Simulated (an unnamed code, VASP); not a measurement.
**One calculation of SrCd, two programs**

INCAR

```
SYSTEM = SrCd
PREC = Accurate ; ENCUT = 520
EDIFF = 1E-8 ; ISMEAR = -1
SIGMA = 0.08 ; LREAL = .FALSE.
LASPH = .TRUE. ; NELM = 80
ALGO = Normal ; ISIF = 2
LWAVE = .FALSE. ; LCHARG = .FALSE.
LEFG = .TRUE. ; NBANDS = 18
```

KPOINTS

```
Automatic mesh
0
G
  10 10 10
  0 0 0
```

File POSCAR:

```
SrCd
1.0
    4.0162991010      0.0000000000      0.0000000000
    0.0000000000      4.0162991010      0.0000000000
    0.0000000000      0.0000000000      4.0162991010
Sr Cd
1 1
Direct
    0.5000000000      0.5000000000      0.5000000000
    0.0000000000      0.0000000000      0.0000000000
```

Input for the unnamed code:

```yaml
crystal:
  lattice:
    - [4.016299101, 0.0, 0.0]
    - [0.0, 4.016299101, 0.0]
    - [0.0, 0.0, 4.016299101]
  atoms:
    - { symbol: Sr, position: [0.5, 0.5, 0.5] }
    - { symbol: Cd, position: [0.0, 0.0, 0.0] }
kpoints:
  mp_grid: { grid: [10, 10, 10] }
scf:
  occupations: { method: fermi_dirac, width: 0.08 }
hamiltonian:
  xc: lda
  pseudopotentials: { kind: all_electron, datasets: crystal }
output:
  forces: true
  stress: true
  eigenvalues: true
  efg: { contact_densities: true }
```

Change from the starting cell: volume scaled by 1.01, crystal datasets.

Alike in both runs: task electric field gradients; functional LDA; k mesh 10 × 10 × 10; occupations fermi-dirac, width 0.08 eV; no spin polarisation.

|  | VASP | unnamed code |
| --- | --- | --- |
| version | VASP 6.6.1 | unnamed code |
| potentials or method | VASP PAW LDA potentials, release 64 (Sr_sv, Cd), cutoff 520 eV | all-electron PAW with datasets made for the crystal, scalar-relativistic |

VASP gave:

| Item | Value |
| --- | --- |
| pressure (GPa) | -2.2 |

Task: Which values does the unnamed code return?

Result: Pressure (GPa): -2.3.

LDA's correlation is that of Perdew and Zunger in VASP and of Perdew and Wang (1992) in the unnamed code. The unnamed code ran all-electron here, and VASP with PAW potentials.

Cost of the runs:

|  | unnamed code | VASP |
| --- | --- | --- |
| wall time | 13 s | not given |
| run on | 1 thread | 1 core |
| processor | Arm Neoverse N1 | virtual AMD Turin |
| launch command | `dft run input.yaml --threads 1 --pin off --max-ram 3072MiB --backend cpu --events-out ev --progress --plain --runs-dir out` | `mpirun -np 1 vasp_std > vasp.out` |

Each run was timed once on a host shared with other jobs, which can slow it. A time includes anything else that the run computed. The unnamed code was a development build. These times show the scale of the cost.
